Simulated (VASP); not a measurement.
# Na (Fd-3m) in VASP: a series of runs

Na is run at these levels: PBE; tasks: electric field gradients.

Program: VASP 6.6.1. These are calculated values, not measurements. Logs are shortened: lines on timing, memory, paths and dates and some standing lists are left out, and cuts for length are marked.

### Step 1. The cell of the first run

The structure is cubic, space group Fd-3m (No. 227). The conventional cell has a = 7.625 Å, b = 7.625 Å, c = 7.625 Å, α = 90.00°, β = 90.00°, γ = 90.00°. Na (site symmetry -43m) has 4 Na at 3.30 Å within 4.3 Å.

This isn't the form of Na at room conditions, which is bcc.

### Step 2. Electric field gradients, PBE (55.41 Å³/atom)

Contents of INCAR:

```
SYSTEM = Na
  PREC = Accurate
  ENCUT = 520
  EDIFF = 1E-8
  ISMEAR = -1
  SIGMA = 0.03
  LREAL = .False.
  LASPH = .True.
  NELM = 60
  ALGO = Normal
  ISIF = 2
  LWAVE = .False.
  LCHARG = .False.
  GGA = PE
  LEFG = .True.
  NBANDS = 14
```

Contents of KPOINTS:

```
Automatic mesh
0
Gamma
  10 10 10
  0 0 0
```

Contents of POSCAR:

```
Na
1.0
    0.0000000000      3.8124575158      3.8124575158
    3.8124575158      0.0000000000      3.8124575158
    3.8124575158      3.8124575158      0.0000000000
Na
2
Direct
    0.0000000000      0.0000000000      0.0000000000
    0.2500000000      0.2500000000      0.2500000000
```

Potentials or basis: VASP PAW PBE potentials, release 64 (Na_pv).

Command:

```sh
> cat potpaw_PBE.64/Na_pv/POTCAR > POTCAR
> mpirun -np 1 vasp_std > vasp.out
```

OUTCAR:

```text
SYSTEM = Na
   PREC = Accurate
   ENCUT = 520
   EDIFF = 1E-8
   ISMEAR = -1
   LREAL = .False.
   LASPH = .True.
   NELM = 60
   ISIF = 2
   GGA = PE

 ion  position               nearest neighbor table
   1  0.000  0.000  0.000-
   2  0.250  0.250  0.250-

  LATTYP: Found a face centered cubic cell.
 ALAT       =     7.6249150316

  Lattice vectors:

 A1 = (   0.0000000000,   3.8124575158,   3.8124575158)
 A2 = (   3.8124575158,   0.0000000000,   3.8124575158)
 A3 = (   3.8124575158,   3.8124575158,   0.0000000000)

Analysis of symmetry for initial positions (statically):
=====================================================================
 Subroutine PRICEL returns:
 Original cell was already a primitive cell.

 Routine SETGRP: Setting up the symmetry group for a
 face centered cubic supercell.

 Subroutine GETGRP returns: Found 48 space group operations
 (whereof 24 operations were pure point group operations)
 out of a pool of 48 trial point group operations.

The static configuration has the point symmetry T_d .
 The point group associated with its full space group is O_h .

Analysis of symmetry for dynamics (positions and initial velocities):
=====================================================================
 Subroutine PRICEL returns:
 Original cell was already a primitive cell.

 Routine SETGRP: Setting up the symmetry group for a
 face centered cubic supercell.

 Subroutine GETGRP returns: Found 48 space group operations
 (whereof 24 operations were pure point group operations)
 out of a pool of 48 trial point group operations.

The dynamic configuration has the point symmetry T_d .
 The point group associated with its full space group is O_h .

 Subroutine INISYM returns: Found 48 space group operations
 (whereof 24 operations are pure point group operations),
 and found     1 'primitive' translations

----------------------------------------------------------------------------------------

                                     Primitive cell

  volume of cell :     110.8269

  direct lattice vectors                    reciprocal lattice vectors
     0.000000000  3.812457516  3.812457516    -0.131149002  0.131149002  0.131149002
     3.812457516  0.000000000  3.812457516     0.131149002 -0.131149002  0.131149002
     3.812457516  3.812457516  0.000000000     0.131149002  0.131149002 -0.131149002

  length of vectors
     5.391629125  5.391629125  5.391629125     0.227156736  0.227156736  0.227156736

  position of ions in fractional coordinates (direct lattice)
     0.000000000  0.000000000  0.000000000
     0.250000000  0.250000000  0.250000000

  ion indices of the primitive-cell ions
   primitive index   ion index
                 1           1
                 2           2

----------------------------------------------------------------------------------------

 KPOINTS: Automatic mesh

Automatic generation of k-mesh.
 Grid dimensions read from file:
 generate k-points for:   10   10   10

 Generating k-lattice:

  Cartesian coordinates                     Fractional coordinates (reciprocal lattice)
    -0.013114900  0.013114900  0.013114900     0.100000000  0.000000000  0.000000000
     0.013114900 -0.013114900  0.013114900     0.000000000  0.100000000  0.000000000
     0.013114900  0.013114900 -0.013114900     0.000000000  0.000000000  0.100000000

  Length of vectors
     0.022715674  0.022715674  0.022715674

  Shift w.r.t. Gamma in fractional coordinates (k-lattice)
     0.000000000  0.000000000  0.000000000

 Subroutine IBZKPT returns following result:
 ===========================================

 Found     47 irreducible k-points:

 Following reciprocal coordinates:
            Coordinates               Weight
  0.000000  0.000000  0.000000      1.000000
  0.100000  0.000000  0.000000      8.000000
  0.200000  0.000000  0.000000      8.000000
  0.300000  0.000000  0.000000      8.000000
  0.400000  0.000000  0.000000      8.000000
  0.500000  0.000000  0.000000      4.000000
[... 16 lines left out ...]
  0.300000  0.300000  0.000000      6.000000
  0.400000  0.300000  0.000000     24.000000
 [... further k-points ...]
   k-points           NKPTS =     47   k-points in BZ     NKDIM =     47   number of bands    NBANDS=     14
   number of dos      NEDOS =    301   number of ions     NIONS =      2
   total plane-waves  NPLWV =  64000
   dimension x,y,z NGX =    40 NGY =   40 NGZ =   40
   dimension x,y,z NGXF=    80 NGYF=   80 NGZF=   80
   ions per type =               2
   NGX,Y,Z   is equivalent  to a cutoff of  12.33, 12.33, 12.33 a.u.
   NGXF,Y,Z  is equivalent  to a cutoff of  24.67, 24.67, 24.67 a.u.
 SYSTEM =  Na
   PREC   = accura    normal or accurate (medium, high low for compatibility)
   ISTART =      0    job   : 0-new  1-cont  2-samecut
   ICHARG =      2    charge: 1-file 2-atom 10-const
   ISPIN  =      1    spin polarized calculation?
   LNONCOLLINEAR =      F non collinear calculations
   LSORBIT =      F    spin-orbit coupling
   LASPH  =      T    aspherical Exc in radial PAW
   ENCUT  =  520.0 eV  38.22 Ry    6.18 a.u.  10.02 10.02 10.02*2*pi/ulx,y,z
   NELM   =     60;   NELMIN=  2; NELMDL= -5     # of ELM steps
   EDIFF  = 0.1E-07   stopping-criterion for ELM
   LREAL  =      F    real-space projection
   EDIFFG = 0.1E-06   stopping-criterion for IOM
   NSW    =      0    number of steps for IOM
   IBRION =     -1    ionic relax: 0-MD 1-quasi-New 2-CG
   NFREE  =      0    steps in history (QN), initial steepest desc. (CG)
   ISIF   =      2    stress and relaxation
   ISYM   =      2    0-nonsym 1-usesym 2-fastsym
   POTIM  = 0.5000    time-step for ionic-motion
   TEBEG  =    0.0;   TEEND  =   0.0 temperature during run
   PSTRESS=    0.0 pullay stress
   NELECT =      14.0000    total number of electrons
   NUPDOWN=      -1.0000    fix difference up-down
   EMIN   =  10.00;   EMAX   =-10.00  energy-range for DOS
   EFERMI =   0.00;   METHOD = LEGACY
   ISMEAR =    -1;   SIGMA  =   0.03  broadening in eV -4-tet -1-fermi 0-gaus
   EFERMI_NEDOS =   21; number of points for ismear=-14 and -15
   IALGO  =     38    algorithm
   IMIX   =      4    mixing-type and parameters
     AMIX     =   0.40;   BMIX     =  1.00
     AMIX_MAG =   1.60;   BMIX_MAG =  1.00
  volume/ion in A,a.u.               =      55.41       373.95
  Fermi-wavevector in a.u.,A,eV,Ry     =   0.821427  1.552273  9.180435  0.674743
  Thomas-Fermi vector in A             =   1.932584
   LORBIT       =      0    0 simple, 1 ext, 2 COOP (PROOUT), +10 PAW based schemes
   GGA     = PE    functional components
   LHFCALC =     F    Hartree Fock is set to
   AEXX    =    0.0000 exact exchange contribution
   IVDW    =     0    specifies the selected vdW correction
   LEPSILON=     F    determine dielectric tensor
   LRPA    =     F    only Hartree local field effects (RPA)
 non-spin polarized calculation
  energy-cutoff  :      520.00
  volume of cell :      110.83
 maximum number of plane-waves:      3002
   NGX = 21   NGY = 21   NGZ = 21

 number of electron      13.9999988 magnetization

 Free energy of the ion-electron system (eV)
  ---------------------------------------------------
  ext. energy  EPLUGINS =         0.00000000
  ---------------------------------------------------
  free energy    TOTEN  =        -1.94966793 eV

  energy without entropy =       -1.94701502  energy(sigma->0) =       -1.94834147

 E-fermi :  -0.6463     XC(G=0):  -5.4530

 val. band max:       -0.7152329737   @ k =  -0.3000   0.4000   0.1000
 cond. band min:      -0.6456804859   @ k =  -0.3000   0.4000   0.2000
 fundamental gap:      0.0695524878
 Fermi energy:        -0.6462741345

 k-point     1 :       0.0000    0.0000    0.0000
  band No.  band energies     occupation
      1     -26.0607      2.00000
      2     -26.0607      2.00000
      3     -26.0607      2.00000
      4     -26.0287      2.00000
      5     -26.0286      2.00000
      6     -26.0286      2.00000
      7      -3.1593      2.00000
      8       3.8843      0.00000
      9       3.8843      0.00000
     10       3.8843      0.00000
     11       4.2140      0.00000
     12       4.2140      0.00000
     13       4.2140      0.00000
     14       5.8582      0.00000
[... 375 lines left out ...]
 k-point    24 :       0.4000    0.3000    0.0000
  band No.  band energies     occupation
      1     -26.0662      2.00000
      2     -26.0660      2.00000
      3     -26.0524      2.00000
      4     -26.0376      2.00000
      5     -26.0236      2.00000
      6     -26.0234      2.00000
      7      -1.8421      2.00000
      8       0.9948      0.00000
      9       1.4046      0.00000
     10       1.9824      0.00000
     11       2.6595      0.00000
     12       3.3422      0.00000
     13       6.7793      0.00000
     14       7.2588      0.00000

 [... further k-points ...]
[... 5 lines left out ...]
  --------------------------------------------------------------------------------------
  -------------------------------------------------------------------------------------
  Total       -0.0384346     -0.0384346     -0.0384346     -0.0000000      0.0000000      0.0000000
  in kB       -0.5556327     -0.5556327     -0.5556327     -0.0000000      0.0000000      0.0000000
  external PRESSURE =      -0.5556327 kB  Pullay stress =       0.0000000 kB

 VOLUME and BASIS-vectors are now :
 -----------------------------------------------------------------------------
  energy-cutoff  :      520.00
  volume of cell :      110.83
      direct lattice vectors                 reciprocal lattice vectors
     0.000000000  3.812457516  3.812457516    -0.131149002  0.131149002  0.131149002
     3.812457516  0.000000000  3.812457516     0.131149002 -0.131149002  0.131149002
     3.812457516  3.812457516  0.000000000     0.131149002  0.131149002 -0.131149002

 POSITION                                       TOTAL-FORCE (eV/Angst)
 -----------------------------------------------------------------------------------
      0.00000      0.00000      0.00000         0.000000      0.000000      0.000000
      1.90623      1.90623      1.90623        -0.000000     -0.000000     -0.000000
 -----------------------------------------------------------------------------------
    total drift:                               -0.000000     -0.000000      0.000000

  FREE ENERGIE OF THE ION-ELECTRON SYSTEM (eV)
  ---------------------------------------------------
  free  energy   TOTEN  =        -1.9496679272 eV

  energy  without entropy=       -1.9470150178  energy(sigma->0) =       -1.94834147

 Electric field gradients (V/A^2)
---------------------------------------------------------------------
 ion       V_xx      V_yy      V_zz      V_xy      V_xz      V_yz
---------------------------------------------------------------------
   1      -0.000    -0.000    -0.000    -0.004    -0.004    -0.004
   2      -0.000    -0.000    -0.000    -0.004    -0.004    -0.004
---------------------------------------------------------------------

 Electric field gradients after diagonalization (V/A^2)
 (convention: |V_zz| > |V_xx| > |V_yy|)
----------------------------------------------------------------------
 ion       V_xx      V_yy      V_zz     asymmetry (V_yy - V_xx)/ V_zz
----------------------------------------------------------------------
   1       0.004     0.004    -0.008       0.000
   2       0.004     0.004    -0.008       0.000
----------------------------------------------------------------------

           NMR quadrupolar parameters

 Cq : quadrupolar parameter    Cq=e*Q*V_zz/h
 eta: asymmetry parameters     (V_yy - V_xx)/ V_zz
 Q  : nuclear electric quadrupole moment in mb (millibarn)
----------------------------------------------------------------------
 ion       Cq(MHz)       eta       Q (mb)
----------------------------------------------------------------------
   1      -0.000       0.000       1.000
   2      -0.000       0.000       1.000
----------------------------------------------------------------------
```

Wall time 78 s (1 thread of Oxide Virtual Turin-like, shared host); peak memory 0.21 GiB.

What came out:

| Quantity | Value |
| --- | --- |
| Free energy | -1.9497 eV |
| Pressure | -0.1 GPa |
| Band gap on the k mesh | zero (bands 7 and 8 overlap by 0.63 eV) |
| Largest electric field gradient by atom | under 0.05 V/Å² on every atom |

### Step 3. Electric field gradients, PBE (57.59 Å³/atom)

This run uses another cell than the first one, of 57.59 Å³/atom.

Contents of INCAR:

```
ALGO = Normal ; EDIFF = 1E-8
ENCUT = 520 ; GGA = PE
ISIF = 2 ; ISMEAR = -1
LASPH = T ; LCHARG = F
LEFG = T ; LREAL = F
LWAVE = F ; NBANDS = 14
NELM = 60 ; PREC = Accurate
SIGMA = 0.03
```

Contents of KPOINTS:

```
k-points
0
Gamma
  10 10 10
```

Contents of POSCAR:

```
Na
1.0
    0.0000000000      3.8616559423      3.8616559423
    3.8616559423      0.0000000000      3.8616559423
    3.8616559423      3.8616559423      0.0000000000
Na
2
Direct
    0.0000000000      0.0000000000      0.0000000000
    0.2500000000      0.2500000000      0.2500000000
```

Potentials or basis: VASP PAW PBE potentials, release 64 (Na_pv).

Command:

```sh
> cat potpaw_PBE.64/Na_pv/POTCAR > POTCAR
> mpirun -np 1 vasp_std > vasp.out
```

OUTCAR:

```text
EDIFF = 1E-8
   ENCUT = 520
   GGA = PE
   ISIF = 2
   ISMEAR = -1
   LASPH = T
   LREAL = F
   NELM = 60
   PREC = Accurate

 ion  position               nearest neighbor table
   1  0.000  0.000  0.000-
   2  0.250  0.250  0.250-

  LATTYP: Found a face centered cubic cell.
 ALAT       =     7.7233118846

  Lattice vectors:

 A1 = (   0.0000000000,   3.8616559423,   3.8616559423)
 A2 = (   3.8616559423,   0.0000000000,   3.8616559423)
 A3 = (   3.8616559423,   3.8616559423,   0.0000000000)

Analysis of symmetry for initial positions (statically):
=====================================================================
 Subroutine PRICEL returns:
 Original cell was already a primitive cell.

 Routine SETGRP: Setting up the symmetry group for a
 face centered cubic supercell.

 Subroutine GETGRP returns: Found 48 space group operations
 (whereof 24 operations were pure point group operations)
 out of a pool of 48 trial point group operations.

[... 596 lines left out ...]
     0.000000000  3.861655942  3.861655942    -0.129478133  0.129478133  0.129478133
     3.861655942  0.000000000  3.861655942     0.129478133 -0.129478133  0.129478133
     3.861655942  3.861655942  0.000000000     0.129478133  0.129478133 -0.129478133

 POSITION                                       TOTAL-FORCE (eV/Angst)
 -----------------------------------------------------------------------------------
      0.00000      0.00000      0.00000        -0.000000     -0.000000     -0.000000
      1.93083      1.93083      1.93083         0.000000      0.000000      0.000000
 -----------------------------------------------------------------------------------
    total drift:                               -0.000000     -0.000000      0.000000

  FREE ENERGIE OF THE ION-ELECTRON SYSTEM (eV)
  ---------------------------------------------------
  free  energy   TOTEN  =        -1.9469703520 eV

  energy  without entropy=       -1.9441453620  energy(sigma->0) =       -1.94555786

 Electric field gradients (V/A^2)
---------------------------------------------------------------------
 ion       V_xx      V_yy      V_zz      V_xy      V_xz      V_yz
---------------------------------------------------------------------
   1       0.000     0.000     0.000     0.001     0.001     0.001
   2       0.000     0.000     0.000     0.001     0.001     0.001
---------------------------------------------------------------------

 Electric field gradients after diagonalization (V/A^2)
 (convention: |V_zz| > |V_xx| > |V_yy|)
----------------------------------------------------------------------
 ion       V_xx      V_yy      V_zz     asymmetry (V_yy - V_xx)/ V_zz
----------------------------------------------------------------------
   1      -0.001    -0.001     0.002       0.000
   2      -0.001    -0.001     0.002       0.000
----------------------------------------------------------------------

           NMR quadrupolar parameters

 Cq : quadrupolar parameter    Cq=e*Q*V_zz/h
 eta: asymmetry parameters     (V_yy - V_xx)/ V_zz
 Q  : nuclear electric quadrupole moment in mb (millibarn)
----------------------------------------------------------------------
 ion       Cq(MHz)       eta       Q (mb)
----------------------------------------------------------------------
   1       0.000       0.000       1.000
   2       0.000       0.000       1.000
----------------------------------------------------------------------
```

OSZICAR:

```text
N       E                     dE             d eps       ncg     rms          rms(c)
DAV:   1     0.914402209597E+02    0.91440E+02   -0.72863E+03  1340   0.842E+02
DAV:   2     0.171437326093E+01   -0.89726E+02   -0.89158E+02  1340   0.248E+02
DAV:   3    -0.189057750213E+01   -0.36050E+01   -0.36012E+01  1670   0.606E+01
DAV:   4    -0.194726040452E+01   -0.56683E-01   -0.56681E-01  1436   0.795E+00
DAV:   5    -0.194870195972E+01   -0.14416E-02   -0.14415E-02  1760   0.133E+00    0.167E-01
DAV:   6    -0.194770990803E+01    0.99205E-03   -0.10387E-03  1612   0.335E-01    0.111E-01
DAV:   7    -0.194696941807E+01    0.74049E-03   -0.19368E-03  1724   0.338E-01    0.186E-02
DAV:   8    -0.194696962411E+01   -0.20605E-06   -0.19616E-04  1658   0.197E-01    0.645E-03
DAV:   9    -0.194696869160E+01    0.93251E-06   -0.79722E-06  1762   0.441E-02    0.258E-03
DAV:  10    -0.194697047077E+01   -0.17792E-05   -0.20243E-06  1484   0.855E-03    0.741E-04
DAV:  11    -0.194697040862E+01    0.62148E-07   -0.70342E-08  1562   0.367E-03    0.425E-04
DAV:  12    -0.194697035201E+01    0.56609E-07   -0.14445E-08  1580   0.125E-03    0.431E-05
DAV:  13    -0.194697035198E+01    0.31378E-10   -0.21776E-10   808   0.135E-04
   1 F= -.19469704E+01 E0= -.19455579E+01  d E =-.282499E-02
```

stdout:

```text
POSCAR found type information on POSCAR Na
 POSCAR found :  1 types and       2 ions
 scaLAPACK will be used
 LDA part: xc-table for (Slater+PW92), standard interpolation
 POSCAR, INCAR and KPOINTS ok, starting setup
 FFT: planning ... GRIDC
 FFT: planning ... GRID_SOFT
 FFT: planning ... GRID
 WAVECAR not read
 entering main loop
ion   1

ion   2
```

It took 1.9 min on 1 thread of Oxide Virtual Turin-like, shared host; peak memory 0.23 GiB.

What came out:

```yaml
Free_energy: -1.9470 eV
Pressure: -0.2 GPa
Band_gap_on_the_k_mesh: zero (bands 7 and 8 overlap by 0.57 eV)
Largest_electric_field_gradient_by_atom: under 0.05 V/Å² on every atom
```

The gap in the log of VASP goes by the Fermi energy; the results here count the filled bands.